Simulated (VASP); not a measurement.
# Ta2B2C3 (I4mm) in VASP: single point with PBE

Aim: the single point of Ta2B2C3 with PBE.

Everything below comes from runs of VASP 6.6.1. Logs are shortened: lines on timing, memory, paths and dates and some standing lists are left out, and cuts for length are marked.

### Step 1. The cell of the first run

It takes space group I4mm (No. 107, tetragonal). Conventional cell: a = 4.387 Å, b = 4.387 Å, c = 8.446 Å, α = 90.00°, β = 90.00°, γ = 90.00°. Within 2.8 Å of Ta (site symmetry 2mm) lie 4 C at 2.11 to 2.19 Å and 4 B at 2.36 Å. B (site symmetry 4mm) has 1 B at 1.74 Å and 4 Ta at 2.36 Å within 2.4 Å. Within 2.4 Å of B (site symmetry 4mm) lie 1 B at 1.74 Å and 4 Ta at 2.36 Å. C (site symmetry 2mm) has 2 Ta at 2.11 Å and 4 B at 2.52 Å within 2.8 Å. C (site symmetry 4mm) has 4 Ta at 2.19 Å within 2.9 Å.

The cell was generated, and may not be a known phase.

### Step 2. Single point, PBE

The input, INCAR:

```
PREC     = Accurate       # precision mode
ENCUT    = 600            # plane-wave cutoff, eV
EDIFF    = 1E-6           # SCF threshold, eV
ISMEAR   = 0              # smearing method
SIGMA    = 0.2            # smearing width, eV
LREAL    = False          # projectors in reciprocal space
LASPH    = True           # aspherical terms in the spheres
NELM     = 120            # most SCF steps
ALGO     = Normal         # electronic algorithm
ISIF     = 2              # what is computed and relaxed
LWAVE    = False          # write WAVECAR
LCHARG   = False          # write CHGCAR
GGA      = PE             # functional
NBANDS   = 29             # bands
GGA_COMPAT= False
```

The input, KPOINTS:

```
Automatic mesh
0
Gamma
  5 5 5
```

The input, POSCAR:

```
Ta2B2C3
1.0
   -2.1935469506      2.1935469506      4.2232308837
    2.1935469506     -2.1935469506      4.2232308837
    2.1935469506      2.1935469506     -4.2232308837
Ta B C
2 2 3
Direct
    0.9444766494      0.4444766494      0.5000000000
    0.4444766494      0.9444766494      0.5000000000
    0.8422610620      0.8422610620      0.0000000000
    0.0487054656      0.0487054656      0.0000000000
    0.1945022746      0.6945022746      0.5000000000
    0.6945022746      0.1945022746      0.5000000000
    0.4463800844      0.4463800844      0.0000000000
```

Potentials or basis: VASP PAW PBE potentials, release 64 (Ta_pv, B, C).

The run is started by

```
$ cat potpaw_PBE.64/Ta_pv/POTCAR potpaw_PBE.64/B/POTCAR potpaw_PBE.64/C/POTCAR > POTCAR
$ mpirun -np 1 vasp_std > vasp.out
```

OUTCAR:

```text
PREC = Accurate
   ENCUT = 600
   EDIFF = 1E-6
   ISMEAR = 0
   LREAL = False
   LASPH = True
   NELM = 120
   ISIF = 2
   GGA = PE

 ion  position               nearest neighbor table
   1  0.944  0.444  0.500-   6 2.11   5 2.11   7 2.19   7 2.19   3 2.36   3 2.36   4 2.36   4 2.36
                             2 3.10   2 3.10   2 3.10   2 3.10
   2  0.444  0.944  0.500-   5 2.11   6 2.11   7 2.19   7 2.19   3 2.36   3 2.36   4 2.36   4 2.36
                             1 3.10   1 3.10   1 3.10   1 3.10
   3  0.842  0.842  0.000-   4 1.74   1 2.36   2 2.36   1 2.36   2 2.36
   4  0.049  0.049  0.000-   3 1.74   2 2.36   1 2.36   1 2.36   2 2.36
   5  0.195  0.695  0.500-   2 2.11   1 2.11
   6  0.695  0.195  0.500-   1 2.11   2 2.11
   7  0.446  0.446  0.000-   1 2.19   2 2.19   2 2.19   1 2.19

  LATTYP: Found a body centered tetragonal cell.
 ALAT       =     4.3870939012
 C/A-ratio  =     1.9252976931

  Lattice vectors:

 A1 = (  -2.1935469506,   2.1935469506,   4.2232308837)
 A2 = (   2.1935469506,  -2.1935469506,   4.2232308837)
 A3 = (   2.1935469506,   2.1935469506,  -4.2232308837)

Analysis of symmetry for initial positions (statically):
=====================================================================
 Subroutine PRICEL returns:
 Original cell was already a primitive cell.

 Routine SETGRP: Setting up the symmetry group for a
 body centered tetragonal supercell.

 Subroutine GETGRP returns: Found  8 space group operations
 (whereof  8 operations were pure point group operations)
 out of a pool of 16 trial point group operations.

The static configuration has the point symmetry C_4v.

Analysis of symmetry for dynamics (positions and initial velocities):
=====================================================================
 Subroutine PRICEL returns:
 Original cell was already a primitive cell.

 Routine SETGRP: Setting up the symmetry group for a
 body centered tetragonal supercell.

 Subroutine GETGRP returns: Found  8 space group operations
 (whereof  8 operations were pure point group operations)
 out of a pool of 16 trial point group operations.

The dynamic configuration has the point symmetry C_4v.

 Subroutine INISYM returns: Found  8 space group operations
 (whereof  8 operations are pure point group operations),
 and found     1 'primitive' translations

----------------------------------------------------------------------------------------

                                     Primitive cell

  volume of cell :      81.2828

  direct lattice vectors                    reciprocal lattice vectors
    -2.193546951  2.193546951  4.223230884     0.000000000  0.227941326  0.118392769
     2.193546951 -2.193546951  4.223230884     0.227941326  0.000000000  0.118392769
     2.193546951  2.193546951 -4.223230884     0.227941326  0.227941326  0.000000000

  length of vectors
     5.240131253  5.240131253  5.240131253     0.256854231  0.256854231  0.322357714

  position of ions in fractional coordinates (direct lattice)
     0.944476649  0.444476649  0.500000000
     0.444476649  0.944476649  0.500000000
     0.842261062  0.842261062  0.000000000
     0.048705466  0.048705466  0.000000000
     0.194502275  0.694502275  0.500000000
     0.694502275  0.194502275  0.500000000
     0.446380084  0.446380084  0.000000000

  ion indices of the primitive-cell ions
   primitive index   ion index
                 1           1
                 2           2
                 3           3
                 4           4
                 5           5
                 6           6
                 7           7

----------------------------------------------------------------------------------------

 KPOINTS: Automatic mesh

Automatic generation of k-mesh.
 Grid dimensions read from file:
 generate k-points for:    5    5    5

 Generating k-lattice:

  Cartesian coordinates                     Fractional coordinates (reciprocal lattice)
     0.000000000  0.045588265  0.023678554     0.200000000  0.000000000  0.000000000
     0.045588265  0.000000000  0.023678554     0.000000000  0.200000000  0.000000000
     0.045588265  0.045588265  0.000000000     0.000000000  0.000000000  0.200000000

  Length of vectors
     0.051370846  0.051370846  0.064471543

  Shift w.r.t. Gamma in fractional coordinates (k-lattice)
     0.000000000  0.000000000  0.000000000

 Subroutine IBZKPT returns following result:
 ===========================================

 Found     18 irreducible k-points:

 Following reciprocal coordinates:
            Coordinates               Weight
  0.000000  0.000000  0.000000      1.000000
  0.200000 -0.000000  0.000000      8.000000
  0.400000 -0.000000  0.000000      8.000000
  0.200000  0.200000  0.000000      8.000000
  0.400000  0.200000  0.000000     16.000000
 -0.400000  0.200000 -0.000000     16.000000
[... 10 lines left out ...]
 -0.400000  0.400000  0.400000      4.000000
 -0.400000 -0.400000  0.400000      2.000000
   k-points           NKPTS =     18   k-points in BZ     NKDIM =     18   number of bands    NBANDS=     29
   number of dos      NEDOS =    301   number of ions     NIONS =      7
   total plane-waves  NPLWV =  74088
   dimension x,y,z NGX =    42 NGY =   42 NGZ =   42
   dimension x,y,z NGXF=    84 NGYF=   84 NGZF=   84
   ions per type =               2   2   3
   NGX,Y,Z   is equivalent  to a cutoff of  13.32, 13.32, 13.32 a.u.
   NGXF,Y,Z  is equivalent  to a cutoff of  26.65, 26.65, 26.65 a.u.
 SYSTEM =  unknown system
   PREC   = accura    normal or accurate (medium, high low for compatibility)
   ISTART =      0    job   : 0-new  1-cont  2-samecut
   ICHARG =      2    charge: 1-file 2-atom 10-const
   ISPIN  =      1    spin polarized calculation?
   LNONCOLLINEAR =      F non collinear calculations
   LSORBIT =      F    spin-orbit coupling
   LASPH  =      T    aspherical Exc in radial PAW
   ENCUT  =  600.0 eV  44.10 Ry    6.64 a.u.  10.47 10.47 10.47*2*pi/ulx,y,z
   NELM   =    120;   NELMIN=  2; NELMDL= -5     # of ELM steps
   EDIFF  = 0.1E-05   stopping-criterion for ELM
   LREAL  =      F    real-space projection
   EDIFFG = 0.1E-04   stopping-criterion for IOM
   NSW    =      0    number of steps for IOM
   IBRION =     -1    ionic relax: 0-MD 1-quasi-New 2-CG
   NFREE  =      0    steps in history (QN), initial steepest desc. (CG)
   ISIF   =      2    stress and relaxation
   ISYM   =      2    0-nonsym 1-usesym 2-fastsym
   POTIM  = 0.5000    time-step for ionic-motion
   TEBEG  =    0.0;   TEEND  =   0.0 temperature during run
   PSTRESS=    0.0 pullay stress
   NELECT =      40.0000    total number of electrons
   NUPDOWN=      -1.0000    fix difference up-down
   EMIN   =  10.00;   EMAX   =-10.00  energy-range for DOS
   EFERMI =   0.00;   METHOD = LEGACY
   ISMEAR =     0;   SIGMA  =   0.20  broadening in eV -4-tet -1-fermi 0-gaus
   EFERMI_NEDOS =   21; number of points for ismear=-14 and -15
   IALGO  =     38    algorithm
   IMIX   =      4    mixing-type and parameters
     AMIX     =   0.40;   BMIX     =  1.00
     AMIX_MAG =   1.60;   BMIX_MAG =  1.00
  volume/ion in A,a.u.               =      11.61        78.36
  Fermi-wavevector in a.u.,A,eV,Ry     =   1.292494  2.442460 22.729093  1.670541
  Thomas-Fermi vector in A             =   2.424199
   LORBIT       =      0    0 simple, 1 ext, 2 COOP (PROOUT), +10 PAW based schemes
   GGA     = PE    functional components
   LHFCALC =     F    Hartree Fock is set to
   AEXX    =    0.0000 exact exchange contribution
   IVDW    =     0    specifies the selected vdW correction
   LEPSILON=     F    determine dielectric tensor
   LRPA    =     F    only Hartree local field effects (RPA)
 non-spin polarized calculation
 Gauss-broadening in eV      SIGMA  =   0.20
  energy-cutoff  :      600.00
  volume of cell :       81.28
 maximum number of plane-waves:      2741
 NGX is ok and might be reduce to    42

 number of electron      39.9999999 magnetization

 Free energy of the ion-electron system (eV)
  ---------------------------------------------------
  ext. energy  EPLUGINS =         0.00000000
  ---------------------------------------------------
  free energy    TOTEN  =       -56.75133070 eV

  energy without entropy =      -56.70653843  energy(sigma->0) =      -56.72893456

 E-fermi :   4.6554     XC(G=0): -11.6480

 val. band max:        4.5786024646   @ k =   0.4000   0.2000   0.0000
 cond. band min:       4.6854799925   @ k =   0.2000  -0.0000   0.0000
 fundamental gap:      0.1068775279
 Fermi energy:         4.6553957197

 k-point     1 :       0.0000    0.0000    0.0000
  band No.  band energies     occupation
      1     -29.3745      2.00000
      2     -29.3745      2.00000
      3     -29.1864      2.00000
      4     -29.1124      2.00000
      5     -28.9972      2.00000
      6     -28.9972      2.00000
[... 21 lines left out ...]
     28       8.8669      0.00000
     29       8.8669      0.00000

 k-point     2 :       0.2000   -0.0000    0.0000
  band No.  band energies     occupation
      1     -29.3456      2.00000
      2     -29.3410      2.00000
      3     -29.1798      2.00000
      4     -29.1198      2.00000
      5     -29.0371      2.00000
      6     -29.0324      2.00000
[... 21 lines left out ...]
     28       8.9630      0.00000
     29       9.7166      0.00000

 k-point     3 :       0.4000   -0.0000    0.0000
  band No.  band energies     occupation
      1     -29.2699      2.00000
      2     -29.2570      2.00000
      3     -29.1619      2.00000
      4     -29.1389      2.00000
      5     -29.1306      2.00000
      6     -29.1190      2.00000
[... 21 lines left out ...]
     28       9.8792      0.00000
     29       9.9294      0.00000

 k-point     4 :       0.2000    0.2000    0.0000
  band No.  band energies     occupation
      1     -29.4032      2.00000
      2     -29.2337      2.00000
      3     -29.1773      2.00000
      4     -29.1524      2.00000
      5     -29.1232      2.00000
      6     -28.9754      2.00000
[... 21 lines left out ...]
     28       9.7383      0.00000
     29      10.1722      0.00000

 k-point     5 :       0.4000    0.2000    0.0000
  band No.  band energies     occupation
      1     -29.3948      2.00000
      2     -29.2743      2.00000
      3     -29.1642      2.00000
      4     -29.1366      2.00000
      5     -29.1170      2.00000
      6     -28.9921      2.00000
[... 21 lines left out ...]
     28       9.5054      0.00000
     29       9.8881      0.00000
[... 318 lines left out ...]
     28       9.3445      0.00000
     29      10.0287      0.00000

 k-point    16 :      -0.2000   -0.2000    0.2000
  band No.  band energies     occupation
      1     -29.3753      2.00000
      2     -29.3753      2.00000
      3     -29.1930      2.00000
      4     -29.1077      2.00000
      5     -28.9967      2.00000
      6     -28.9967      2.00000
[... 21 lines left out ...]
     28       8.9578      0.00000
     29       8.9578      0.00000

 k-point    17 :      -0.4000    0.4000    0.4000
  band No.  band energies     occupation
      1     -29.3477      2.00000
      2     -29.3430      2.00000
      3     -29.1965      2.00000
      4     -29.1070      2.00000
      5     -29.0356      2.00000
      6     -29.0309      2.00000
[... 21 lines left out ...]
     28      10.1865      0.00000
     29      10.1892      0.00000

 k-point    18 :      -0.4000   -0.4000    0.4000
  band No.  band energies     occupation
      1     -29.3766      2.00000
      2     -29.3766      2.00000
      3     -29.2036      2.00000
      4     -29.1000      2.00000
      5     -28.9958      2.00000
      6     -28.9958      2.00000
[... 21 lines left out ...]
     28      10.1401      0.00000
     29      10.1401      0.00000

------------------------ aborting loop because EDIFF is reached ----------------------------------------

  FORCE on cell =-STRESS in cart. coord.  units (eV):
  Direction    XX          YY          ZZ          XY          YZ          ZX
  --------------------------------------------------------------------------------------
  -------------------------------------------------------------------------------------
  Total        0.0727251      0.0727251      0.1159598      0.0000000     -0.0000000      0.0000000
  in kB        1.4334960      1.4334960      2.2857014      0.0000000     -0.0000000      0.0000000
  external PRESSURE =       1.7175645 kB  Pullay stress =       0.0000000 kB

 VOLUME and BASIS-vectors are now :
 -----------------------------------------------------------------------------
  energy-cutoff  :      600.00
  volume of cell :       81.28
      direct lattice vectors                 reciprocal lattice vectors
    -2.193546951  2.193546951  4.223230884     0.000000000  0.227941326  0.118392769
     2.193546951 -2.193546951  4.223230884     0.227941326  0.000000000  0.118392769
     2.193546951  2.193546951 -4.223230884     0.227941326  0.227941326  0.000000000

 POSITION                                       TOTAL-FORCE (eV/Angst)
 -----------------------------------------------------------------------------------
      0.00000      2.19355      3.75426         0.000000      0.000000     -0.000118
      2.19355      0.00000      3.75426         0.000000      0.000000     -0.000118
      0.00000      0.00000      7.11413        -0.000000     -0.000000     -0.027292
      0.00000      0.00000      0.41139        -0.000000     -0.000000      0.024455
      2.19355      0.00000      1.64286         0.000000     -0.000000      0.001562
      0.00000      2.19355      1.64286        -0.000000      0.000000      0.001562
      0.00000      0.00000      3.77033         0.000000      0.000000     -0.000050
 -----------------------------------------------------------------------------------
    total drift:                               -0.000000     -0.000000     -0.000062

  FREE ENERGIE OF THE ION-ELECTRON SYSTEM (eV)
  ---------------------------------------------------
  free  energy   TOTEN  =       -56.7513306950 eV

  energy  without entropy=      -56.7065384338  energy(sigma->0) =      -56.72893456
```

Wall time 88 s (1 thread of Intel Xeon 8481C, shared host); peak memory 0.28 GiB.

What came out:

| Item | Value |
| --- | --- |
| Free energy | -56.7513 eV |
| Pressure | 0.2 GPa |
| Largest force | 0.027 eV/Å |
| Band gap on the k mesh | zero (bands 20 and 21 overlap by 0.45 eV) |

Forces on the atoms (eV/Å):
```
Ta   0.000  0.000  0.000
Ta   0.000  0.000  0.000
B    0.000  0.000 -0.027
B    0.000  0.000  0.024
C    0.000  0.000  0.002
C    0.000  0.000  0.002
C    0.000  0.000  0.000
```

Stress tensor (GPa, compression positive):
```
0.14 0.00 0.00
0.00 0.14 0.00
0.00 0.00 0.23
```

Caveat: spin-orbit coupling is left out, which moves the levels of the heavy elements.

The gap in the log of VASP goes by the Fermi energy; the results here count the filled bands.